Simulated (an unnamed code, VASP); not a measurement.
Two plane-wave programs on MnS

Contents of INCAR:

```
PREC     = Accurate       # precision mode
ENCUT    = 680            # plane-wave cutoff, eV
EDIFF    = 1E-6           # SCF threshold, eV
ISMEAR   = 0              # smearing method
SIGMA    = 0.05           # smearing width, eV
LREAL    = False          # projectors in reciprocal space
LASPH    = True           # aspherical terms in the spheres
NELM     = 200            # most SCF steps
ALGO     = Normal         # electronic algorithm
ISIF     = 2              # what is computed and relaxed
LWAVE    = False          # write WAVECAR
LCHARG   = False          # write CHGCAR
ISPIN    = 2              # spin polarisation
MAGMOM   = 4.69 -4.69 -0.03 0.03 # initial moments
LORBIT   = 11             # projections on sites
LMAXMIX  = 4              # l up to which the mixer works
LDAU     = True           # DFT+U
LDAUTYPE = 1            
LDAUL    = 2 -1           # shell
LDAUU    = 4 0            # U, eV
LDAUJ    = 0.9 0        
LDAUPRINT= 1            
GGA      = PE             # functional
NBANDS   = 33             # bands
GGA_COMPAT= False
```

Contents of KPOINTS:

```
Automatic mesh
0
Gamma
  6 6 3
```

File POSCAR:

```
MnS
1.0
    3.9760016100      0.0000000000      0.0000000000
   -1.9880008000      3.4433184000      0.0000000000
    0.0000000000      0.0000000000      6.4320005000
Mn S
2 2
Direct
    0.3333333333      0.6666666667      0.0000000000
    0.6666666667      0.3333333333      0.5000000000
    0.3333333333      0.6666666667      0.3850000000
    0.6666666667      0.3333333333      0.8850000000
```

Input for the unnamed code:

```yaml
crystal:
  lattice:
    - [3.97600161, 0.0, 0.0]
    - [-1.9880008, 3.4433184, 0.0]
    - [0.0, 0.0, 6.4320005]
  atoms:
    - { symbol: Mn, position: [0.3333333333, 0.6666666667, 0.0], spin: 5.0 }
    - { symbol: Mn, position: [0.6666666667, 0.3333333333, 0.5], spin: -5.0 }
    - { symbol: S, position: [0.3333333333, 0.6666666667, 0.385] }
    - { symbol: S, position: [0.6666666667, 0.3333333333, 0.885] }
basis:
  ecutwfc: 420
  ecutrho_ratio: 4
kpoints:
  mp_grid: { grid: [6, 6, 3] }
hamiltonian:
  xc: pbe
  hubbard:
    sites:
      - { site: 0, l: d, u: 4.0, j: 0.9, starting_ns: [{ spin: up, occupation_matrix: s0up }, { spin: down, occupation_matrix: s0down }] }
      - { site: 1, l: d, u: 4.0, j: 0.9, starting_ns: [{ spin: up, occupation_matrix: s1up }, { spin: down, occupation_matrix: s1down }] }
    occupation_matrices:
      s0up:
        matrix:
          - [0.97, 0.0, 0.0, 0.0, 0.0]
          - [0.0, 0.97, 0.0, 0.0, 0.0]
          - [0.0, 0.0, 0.97, 0.0, 0.0]
          - [0.0, 0.0, 0.0, 0.97, 0.0]
          - [0.0, 0.0, 0.0, 0.0, 0.97]
      s0down:
        matrix:
          - [0.02, 0.0, 0.0, 0.0, 0.0]
          - [0.0, 0.02, 0.0, 0.0, 0.0]
          - [0.0, 0.0, 0.02, 0.0, 0.0]
          - [0.0, 0.0, 0.0, 0.02, 0.0]
          - [0.0, 0.0, 0.0, 0.0, 0.02]
      s1up:
        matrix:
          - [0.02, 0.0, 0.0, 0.0, 0.0]
          - [0.0, 0.02, 0.0, 0.0, 0.0]
          - [0.0, 0.0, 0.02, 0.0, 0.0]
          - [0.0, 0.0, 0.0, 0.02, 0.0]
          - [0.0, 0.0, 0.0, 0.0, 0.02]
      s1down:
        matrix:
          - [0.97, 0.0, 0.0, 0.0, 0.0]
          - [0.0, 0.97, 0.0, 0.0, 0.0]
          - [0.0, 0.0, 0.97, 0.0, 0.0]
          - [0.0, 0.0, 0.0, 0.97, 0.0]
          - [0.0, 0.0, 0.0, 0.0, 0.97]
    ns_hold: { iters: 10 }
scf:
  occupations: { method: gaussian, width: 0.05 }
  lower_state_search: "off"
  max_iter: 150
output:
  forces: true
  stress: true
  eigenvalues: true
  populations: true
  hubbard: { sites: [{ site: 0, l: d }, { site: 1, l: d }] }
  write_density: true
  write_potential: true
  elf: true
  volumetric_format: npy
magnetization:
  spin_polarized: true
```

Alike in both runs: task single point; functional PBE; k mesh 6 × 6 × 3; occupations gaussian, width 0.05 eV; collinear spin; Hubbard terms Mn d U = 4.0 eV, J = 0.9 eV.

|  | VASP | unnamed code |
| --- | --- | --- |
| version | VASP 6.6.1 | unnamed code |
| potentials or method | VASP PAW PBE potentials, release 64 (Mn_sv, S) | scalar-relativistic, plane waves, PAW |
| plane-wave cutoff (eV) | 680 | 420 |
| valence electrons in the cell | 42 | 42 |

```tsv
	VASP	unnamed code	unnamed code less VASP
gap on the k mesh at the Fermi level (eV)	1.96	2.13	+0.174
least direct gap on the mesh (eV)	2.16	2.21	+0.052
pressure (GPa)	2.3	2.9	+0.60
traceless stress, the component that is largest in VASP (GPa)	-2.70	-2.61	+0.093
rms of the force components (eV/Å)	0.223	0.223	0.0000
net moment per atom (μB)	0.00	0.00	0.000
size of the moment on the site where the two differ most (μB)	4.30	4.26	-0.043
```

Site moments also hang on the region over which each program counts them. The programs project onto different local orbitals, so the same U acts differently, and such runs can settle in different states. Atom by atom the forces differ by 0.000 eV/Å (rms over components).

Run times:

- unnamed code: 23 s of wall time on 2 threads of an Arm Neoverse N1, started by `dft run input.yaml --threads 2 --pin off --max-ram 3072MiB --backend cpu --events-out ev --progress --plain --runs-dir out`.

Each time is that of a single run on a host shared with other jobs, which can slow it. A run may also have computed things that aren't shown. The unnamed code was a development build.
